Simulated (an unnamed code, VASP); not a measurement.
## One calculation of C, two programs

File INCAR:

```
  ALGO = Normal
  EDIFF = 1E-6
  ENCUT = 1300
  GGA = CA
  GGA_COMPAT = F
  ISIF = 2
  ISMEAR = 0
  LASPH = T
  LCHARG = F
  LREAL = F
  LWAVE = F
  NBANDS = 26
  NELM = 120
  PREC = Accurate
  SIGMA = 0.05
```

The input KPOINTS:

```
k-points
0
Gamma
  12 12 4
```

File POSCAR:

```
C
1.0
    2.4314921993      0.0000000000      0.0000000000
   -1.2157460996      2.1057340137      0.0000000000
    0.0000000000      0.0000000000      8.5978723127
C
8
Direct
    0.0000000000      0.0000000000      0.0958582779
    0.0000000000      0.0000000000      0.5958582779
    0.0000000000      0.0000000000      0.4041417221
    0.0000000000      0.0000000000      0.9041417221
    0.3333333333      0.6666666667      0.1532727096
    0.6666666667      0.3333333333      0.6532727096
    0.3333333333      0.6666666667      0.3467272904
    0.6666666667      0.3333333333      0.8467272904
```

Input for the unnamed code:

```yaml
crystal:
  lattice:
    - [2.4314921993, 0.0, 0.0]
    - [-1.2157460996, 2.1057340137, 0.0]
    - [0.0, 0.0, 8.5978723127]
  atoms:
    - { symbol: C, position: [0.0, 0.0, 0.0958582779] }
    - { symbol: C, position: [0.0, 0.0, 0.5958582779] }
    - { symbol: C, position: [0.0, 0.0, 0.4041417221] }
    - { symbol: C, position: [0.0, 0.0, 0.9041417221] }
    - { symbol: C, position: [0.3333333333, 0.6666666667, 0.1532727096] }
    - { symbol: C, position: [0.6666666667, 0.3333333333, 0.6532727096] }
    - { symbol: C, position: [0.3333333333, 0.6666666667, 0.3467272904] }
    - { symbol: C, position: [0.6666666667, 0.3333333333, 0.8467272904] }
basis:
  ecutwfc: 520.0
kpoints:
  mp_grid: { grid: [12, 12, 4] }
hamiltonian:
  xc: lda
  pseudopotentials: { kind: paw, paw: { folder: soft_1 } }
scf:
  occupations: { method: gaussian, width: 0.05 }
output:
  forces: true
  stress: true
  eigenvalues: true
```

Change from the starting cell: mode 21 frozen in at +0.024 Å, strain +e along z and -e/2 along x and y +0.0467.

Alike in both runs: task single point; functional LDA; k mesh 12 × 12 × 4; occupations gaussian, width 0.05 eV; no spin polarisation.

|  | VASP | unnamed code |
| --- | --- | --- |
| version | VASP 6.6.1 | unnamed code |
| potentials or method | VASP PAW LDA potentials, release 64 (C_h) | scalar-relativistic, plane waves, PAW |
| plane-wave cutoff (eV) | 1300 | 520 |
| valence electrons in the cell | 32 | 32 |

```csv
,VASP,unnamed code,unnamed code less VASP
gap on the k mesh at the Fermi level (eV),2.61,2.61,-0.004
least direct gap on the mesh (eV),2.61,2.61,-0.004
pressure (GPa),8.0,7.0,-1.01
"traceless stress, the component that is largest in VASP (GPa)",-53.47,-53.21,+0.258
rms of the force components (eV/Å),0.728,0.719,-0.0088
```

The unnamed code warns that its potentials were made for another functional, while VASP's fit it. LDA's correlation is that of Perdew and Zunger in VASP and of Perdew and Wang (1992) in the unnamed code. Atom by atom the forces differ by 0.009 eV/Å (rms over components).

Cost of the runs:

|  | unnamed code | VASP |
| --- | --- | --- |
| wall time | 4.2 s | not given |
| run on | 2 threads | 1 core |
| processor | Arm Neoverse N1 | AMD EPYC 7571 |
| launch command | `dft run input.yaml --threads 2 --pin off --max-ram 4096MiB --backend cpu --events-out ev --progress --plain --runs-dir out` | `mpirun -np 1 vasp_std > vasp.out` |

Each run was timed once on a shared host, so it is rough. A time includes anything else that the run computed. The unnamed code was a development build.
